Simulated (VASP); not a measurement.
# MgBe (P4/nmm) in VASP: single point with PBE

Aim: the single point of MgBe with PBE.

Everything below comes from runs of VASP 6.6.1. Logs are shortened: lines on timing, memory, paths and dates and some standing lists are left out, and cuts for length are marked.

### 1 The cell of the first run

The structure is tetragonal, space group P4/nmm (No. 129). Conventional cell: a = 4.172 Å, b = 4.172 Å, c = 3.358 Å, α = 90.00°, β = 90.00°, γ = 90.00°. Mg (site symmetry 4mm) has 8 Be at 2.68 Å and 6 Mg at 2.95 to 3.36 Å within 3.5 Å. Be (site symmetry -4m2) has 8 Mg at 2.68 Å and 6 Be at 2.95 to 3.36 Å within 3.5 Å.

### 2 Single point, PBE

The input, INCAR:

```
SYSTEM = MgBe
PREC = Accurate ; ENCUT = 520
EDIFF = 1E-6 ; ISMEAR = 0
SIGMA = 0.1 ; LREAL = .FALSE.
LASPH = .TRUE. ; NELM = 100
ALGO = Normal ; ISIF = 2
LWAVE = .FALSE. ; LCHARG = .TRUE.
GGA = PE ; LELF = .TRUE.
LVHAR = .TRUE. ; NBANDS = 12
```

The input, KPOINTS:

```
regular mesh
0
G
  6 6 4
  0 0 0
```

The input, POSCAR:

```
MgBe
1.0
    4.1715621804      0.0000000000      0.0000000000
    0.0000000000      4.1715621804      0.0000000000
    0.0000000000      0.0000000000      3.3581595069
Mg Be
2 2
Direct
    0.0000000000      0.5000000000      0.5011692638
    0.5000000000      0.0000000000      0.4988307362
    0.0000000000      0.0000000000      0.0000000000
    0.5000000000      0.5000000000      0.0000000000
```

Potentials or basis: VASP PAW PBE potentials, release 64 (Mg, Be).

Run with:

```console
cat potpaw_PBE.64/Mg/POTCAR potpaw_PBE.64/Be/POTCAR > POTCAR
mpirun -np 1 vasp_std > vasp.out
```

OUTCAR:

```text
SYSTEM = MgBe
   PREC = Accurate
   ENCUT = 520
   EDIFF = 1E-6
   ISMEAR = 0
   LREAL = .FALSE.
   LASPH = .TRUE.
   NELM = 100
   ISIF = 2
   GGA = PE

 ion  position               nearest neighbor table
   1  0.000  0.500  0.501-   3 2.68   4 2.68   3 2.68   4 2.68   3 2.68   3 2.68   4 2.68   4 2.68
                             2 2.95   2 2.95   2 2.95   2 2.95
   2  0.500  0.000  0.499-   3 2.68   4 2.68   4 2.68   3 2.68   4 2.68   3 2.68   3 2.68   4 2.68
                             1 2.95   1 2.95   1 2.95   1 2.95
   3  0.000  0.000  0.000-   1 2.68   2 2.68   1 2.68   2 2.68   1 2.68   1 2.68   2 2.68   2 2.68

   4  0.500  0.500  0.000-   1 2.68   2 2.68   2 2.68   1 2.68   1 2.68   2 2.68   1 2.68   2 2.68

  LATTYP: Found a simple tetragonal cell.
 ALAT       =     4.1715621804
 C/A-ratio  =     0.8050124538

  Lattice vectors:

 A1 = (   4.1715621804,   0.0000000000,   0.0000000000)
 A2 = (   0.0000000000,   4.1715621804,   0.0000000000)
 A3 = (   0.0000000000,   0.0000000000,   3.3581595069)

Analysis of symmetry for initial positions (statically):
=====================================================================
 Subroutine PRICEL returns:
 Original cell was already a primitive cell.

 Routine SETGRP: Setting up the symmetry group for a
 simple tetragonal supercell.

 Subroutine GETGRP returns: Found 16 space group operations
 (whereof  8 operations were pure point group operations)
 out of a pool of 16 trial point group operations.

The static configuration has the point symmetry D_2d.
 The point group associated with its full space group is D_4h.

Analysis of symmetry for dynamics (positions and initial velocities):
=====================================================================
 Subroutine PRICEL returns:
 Original cell was already a primitive cell.

 Routine SETGRP: Setting up the symmetry group for a
 simple tetragonal supercell.

 Subroutine GETGRP returns: Found 16 space group operations
 (whereof  8 operations were pure point group operations)
 out of a pool of 16 trial point group operations.

The dynamic configuration has the point symmetry D_2d.
 The point group associated with its full space group is D_4h.

 Subroutine INISYM returns: Found 16 space group operations
 (whereof  8 operations are pure point group operations),
 and found     1 'primitive' translations

----------------------------------------------------------------------------------------

                                     Primitive cell

  volume of cell :      58.4385

  direct lattice vectors                    reciprocal lattice vectors
     4.171562180  0.000000000  0.000000000     0.239718349  0.000000000  0.000000000
     0.000000000  4.171562180  0.000000000     0.000000000  0.239718349  0.000000000
     0.000000000  0.000000000  3.358159507     0.000000000  0.000000000  0.297782163

  length of vectors
     4.171562180  4.171562180  3.358159507     0.239718349  0.239718349  0.297782163

  position of ions in fractional coordinates (direct lattice)
     0.000000000  0.500000000  0.501169264
     0.500000000  0.000000000  0.498830736
     0.000000000  0.000000000  0.000000000
     0.500000000  0.500000000  0.000000000

  ion indices of the primitive-cell ions
   primitive index   ion index
                 1           1
                 2           2
                 3           3
                 4           4

----------------------------------------------------------------------------------------

 KPOINTS: regular mesh

Automatic generation of k-mesh.
 Grid dimensions read from file:
 generate k-points for:    6    6    4

 Generating k-lattice:

  Cartesian coordinates                     Fractional coordinates (reciprocal lattice)
     0.039953058  0.000000000  0.000000000     0.166666667  0.000000000  0.000000000
     0.000000000  0.039953058  0.000000000     0.000000000  0.166666667  0.000000000
     0.000000000  0.000000000  0.074445541     0.000000000  0.000000000  0.250000000

  Length of vectors
     0.039953058  0.039953058  0.074445541

  Shift w.r.t. Gamma in fractional coordinates (k-lattice)
     0.000000000  0.000000000  0.000000000

 Subroutine IBZKPT returns following result:
 ===========================================

 Found     30 irreducible k-points:

 Following reciprocal coordinates:
            Coordinates               Weight
  0.000000  0.000000  0.000000      1.000000
  0.166667  0.000000  0.000000      4.000000
  0.333333  0.000000  0.000000      4.000000
  0.500000  0.000000  0.000000      2.000000
  0.166667  0.166667  0.000000      4.000000
  0.333333  0.166667  0.000000      8.000000
[... 16 lines left out ...]
  0.333333  0.000000  0.500000      4.000000
  0.500000  0.000000  0.500000      2.000000
 [... further k-points ...]
   k-points           NKPTS =     30   k-points in BZ     NKDIM =     30   number of bands    NBANDS=     12
   number of dos      NEDOS =    301   number of ions     NIONS =      4
   total plane-waves  NPLWV =  28672
   dimension x,y,z NGX =    32 NGY =   32 NGZ =   28
   dimension x,y,z NGXF=    64 NGYF=   64 NGZF=   56
   ions per type =               2   2
   NGX,Y,Z   is equivalent  to a cutoff of  12.75, 12.75, 13.86 a.u.
   NGXF,Y,Z  is equivalent  to a cutoff of  25.51, 25.51, 27.72 a.u.
 SYSTEM =  MgBe
   PREC   = accura    normal or accurate (medium, high low for compatibility)
   ISTART =      0    job   : 0-new  1-cont  2-samecut
   ICHARG =      2    charge: 1-file 2-atom 10-const
   ISPIN  =      1    spin polarized calculation?
   LNONCOLLINEAR =      F non collinear calculations
   LSORBIT =      F    spin-orbit coupling
   LASPH  =      T    aspherical Exc in radial PAW
   ENCUT  =  520.0 eV  38.22 Ry    6.18 a.u.   7.76  7.76  6.24*2*pi/ulx,y,z
   NELM   =    100;   NELMIN=  2; NELMDL= -5     # of ELM steps
   EDIFF  = 0.1E-05   stopping-criterion for ELM
   LREAL  =      F    real-space projection
   EDIFFG = 0.1E-04   stopping-criterion for IOM
   NSW    =      0    number of steps for IOM
   IBRION =     -1    ionic relax: 0-MD 1-quasi-New 2-CG
   NFREE  =      0    steps in history (QN), initial steepest desc. (CG)
   ISIF   =      2    stress and relaxation
   ISYM   =      2    0-nonsym 1-usesym 2-fastsym
   POTIM  = 0.5000    time-step for ionic-motion
   TEBEG  =    0.0;   TEEND  =   0.0 temperature during run
   PSTRESS=    0.0 pullay stress
   NELECT =       8.0000    total number of electrons
   NUPDOWN=      -1.0000    fix difference up-down
   EMIN   =  10.00;   EMAX   =-10.00  energy-range for DOS
   EFERMI =   0.00;   METHOD = LEGACY
   ISMEAR =     0;   SIGMA  =   0.10  broadening in eV -4-tet -1-fermi 0-gaus
   EFERMI_NEDOS =   21; number of points for ismear=-14 and -15
   IALGO  =     38    algorithm
   IMIX   =      4    mixing-type and parameters
     AMIX     =   0.40;   BMIX     =  1.00
     AMIX_MAG =   1.60;   BMIX_MAG =  1.00
  volume/ion in A,a.u.               =      14.61        98.59
  Fermi-wavevector in a.u.,A,eV,Ry     =   0.843733  1.594425  9.685798  0.711886
  Thomas-Fermi vector in A             =   1.958649
   LORBIT       =      0    0 simple, 1 ext, 2 COOP (PROOUT), +10 PAW based schemes
   GGA     = PE    functional components
   LHFCALC =     F    Hartree Fock is set to
   AEXX    =    0.0000 exact exchange contribution
   IVDW    =     0    specifies the selected vdW correction
   LEPSILON=     F    determine dielectric tensor
   LRPA    =     F    only Hartree local field effects (RPA)
 non-spin polarized calculation
 Gauss-broadening in eV      SIGMA  =   0.10
  energy-cutoff  :      520.00
  volume of cell :       58.44
 maximum number of plane-waves:      1588
 NGX is ok and might be reduce to    32

 number of electron       8.0000000 magnetization

 Free energy of the ion-electron system (eV)
  ---------------------------------------------------
  ext. energy  EPLUGINS =         0.00000000
  ---------------------------------------------------
  free energy    TOTEN  =        -8.99205782 eV

  energy without entropy =       -8.98728235  energy(sigma->0) =       -8.98967009

 E-fermi :   3.9884     XC(G=0):  -9.3811

 val. band max:        3.9642755557   @ k =   0.3333   0.1667   0.5000
 cond. band min:       4.0714705122   @ k =   0.3333   0.1667   0.0000
 fundamental gap:      0.1071949564
 Fermi energy:         3.9884435523

 k-point     1 :       0.0000    0.0000    0.0000
  band No.  band energies     occupation
      1      -4.4586      2.00000
      2       2.2593      2.00000
      3       2.2593      2.00000
      4       3.4205      2.00000
      5       5.6568      0.00000
      6       5.8955      0.00000
      7       8.7517      0.00000
      8       9.1304      0.00000
      9       9.1304      0.00000
     10      10.4199      0.00000
     11      11.1186      0.00000
     12      14.7872      0.00000

 k-point     2 :       0.1667    0.0000    0.0000
  band No.  band energies     occupation
      1      -4.2399      2.00000
      2       0.7646      2.00000
      3       2.4765      2.00000
      4       4.2059      0.00211
      5       6.0814      0.00000
      6       6.9426      0.00000
      7       7.5772      0.00000
      8       7.9186      0.00000
      9       9.7734      0.00000
     10       9.8520      0.00000
     11      12.9762      0.00000
     12      14.1033      0.00000
[... 301 lines left out ...]
 k-point    23 :       0.3333    0.0000    0.5000
  band No.  band energies     occupation
      1      -0.7329      2.00000
      2      -0.5351      2.00000
      3       1.5186      2.00000
      4       1.9886      2.00000
      5       5.0491      0.00000
      6       7.6234      0.00000
      7       7.7349      0.00000
      8       7.8429      0.00000
      9       8.4989      0.00000
     10       9.1970      0.00000
     11      10.2001      0.00000
     12      11.5228      0.00000

 k-point    24 :       0.5000    0.0000    0.5000
  band No.  band energies     occupation
      1       0.2142      2.00000
      2       0.2142      2.00000
      3       0.5581      2.00000
      4       0.5581      2.00000
      5       6.1467      0.00000
      6       6.1467      0.00000
      7       8.4361      0.00000
      8       8.4361      0.00000
      9       8.7604      0.00000
     10       8.7604      0.00000
     11       9.8288      0.00000
     12       9.8288      0.00000

 [... further k-points ...]

------------------------ aborting loop because EDIFF is reached ----------------------------------------

  FORCE on cell =-STRESS in cart. coord.  units (eV):
  Direction    XX          YY          ZZ          XY          YZ          ZX
  --------------------------------------------------------------------------------------
  -------------------------------------------------------------------------------------
  Total       -0.0129779     -0.0129779      0.0976387      0.0000000     -0.0000000      0.0000000
  in kB       -0.3558072     -0.3558072      2.6769114      0.0000000     -0.0000000      0.0000000
  external PRESSURE =       0.6550990 kB  Pullay stress =       0.0000000 kB

 VOLUME and BASIS-vectors are now :
 -----------------------------------------------------------------------------
  energy-cutoff  :      520.00
  volume of cell :       58.44
      direct lattice vectors                 reciprocal lattice vectors
     4.171562180  0.000000000  0.000000000     0.239718349  0.000000000  0.000000000
     0.000000000  4.171562180  0.000000000     0.000000000  0.239718349  0.000000000
     0.000000000  0.000000000  3.358159507     0.000000000  0.000000000  0.297782163

 POSITION                                       TOTAL-FORCE (eV/Angst)
 -----------------------------------------------------------------------------------
      0.00000      2.08578      1.68301         0.000000      0.000000     -0.015200
      2.08578      0.00000      1.67515        -0.000000      0.000000      0.015200
      0.00000      0.00000      0.00000        -0.000000      0.000000      0.000000
      2.08578      2.08578      0.00000        -0.000000     -0.000000      0.000000
 -----------------------------------------------------------------------------------
    total drift:                               -0.000000     -0.000000     -0.000000

  FREE ENERGIE OF THE ION-ELECTRON SYSTEM (eV)
  ---------------------------------------------------
  free  energy   TOTEN  =        -8.9920578245 eV

  energy  without entropy=       -8.9872823476  energy(sigma->0) =       -8.98967009
```

It took 11 s on 1 thread of Intel Xeon 8481C, shared host; peak memory 0.18 GiB.

What came out:

| Item | Value |
| --- | --- |
| Free energy | -8.9921 eV |
| Pressure | 0.1 GPa |
| Largest force | 0.015 eV/Å |
| Band gap on the k mesh | zero (bands 4 and 5 overlap by 3.08 eV) |

Forces on the atoms (eV/Å):
```
Mg   0.000  0.000 -0.015
Mg   0.000  0.000  0.015
Be   0.000  0.000  0.000
Be   0.000  0.000  0.000
```

Stress tensor (GPa, compression positive):
```
-0.04  0.00  0.00
 0.00 -0.04  0.00
 0.00  0.00  0.27
```

Caveat: the k points lie up to 0.47 Å⁻¹ apart, too coarse for converged energies and pressures of a metal.

The gap in the log of VASP goes by the Fermi energy; the results here count the filled bands.